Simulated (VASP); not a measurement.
Input of a VASP 6.6.1 run:

Contents of INCAR:

```
PREC = Accurate
ENCUT = 600
EDIFF = 1E-6
ISMEAR = 0
SIGMA = 0.15
LREAL = False
LASPH = True
NELM = 120
ALGO = Normal
ISIF = 2
LWAVE = False
LCHARG = False
GGA = PE
NBANDS = 31
GGA_COMPAT = False
```

File KPOINTS:

```
regular mesh
0
Gamma
  2 2 2
```

Contents of POSCAR:

```
Be3ZnSe4
1.0
    5.2052238729      0.0000000000      0.0000000000
    0.0000000000      5.2052238729      0.0000000000
    0.0000000000      0.0000000000      5.2052238729
Be Zn Se
3 1 4
Direct
    0.0000000000      0.5000000000      0.5000000000
    0.5000000000      0.0000000000      0.5000000000
    0.5000000000      0.5000000000      0.0000000000
    0.5000000000      0.5000000000      0.5000000000
    0.0000000000      0.0000000000      0.0000000000
    0.5000000000      0.0000000000      0.0000000000
    0.0000000000      0.5000000000      0.0000000000
    0.0000000000      0.0000000000      0.5000000000
```

Potentials or basis: VASP PAW PBE potentials, release 64 (Be, Zn, Se).

The run is started by

```bash
$ cat potpaw_PBE.64/Be/POTCAR potpaw_PBE.64/Zn/POTCAR potpaw_PBE.64/Se/POTCAR > POTCAR
$ mpirun -np 1 vasp_std > vasp.out
```

**Question.** Estimate the band gap on the k mesh.

**Answer.** Zero (bands 21 and 22 overlap by 0.75 eV).

**Question.** Estimate the pressure.

**Answer.** -0.2 GPa.

Caveat: the k points lie up to 0.60 Å⁻¹ apart, too coarse for converged energies and pressures of a metal; semilocal functionals underestimate gaps, and a narrow one can read as zero.

Timing: the PBE single point behind this (8 atoms in its input) took 22 s of wall time on one MPI rank of Intel Xeon 8259CL. The host was shared with other jobs.
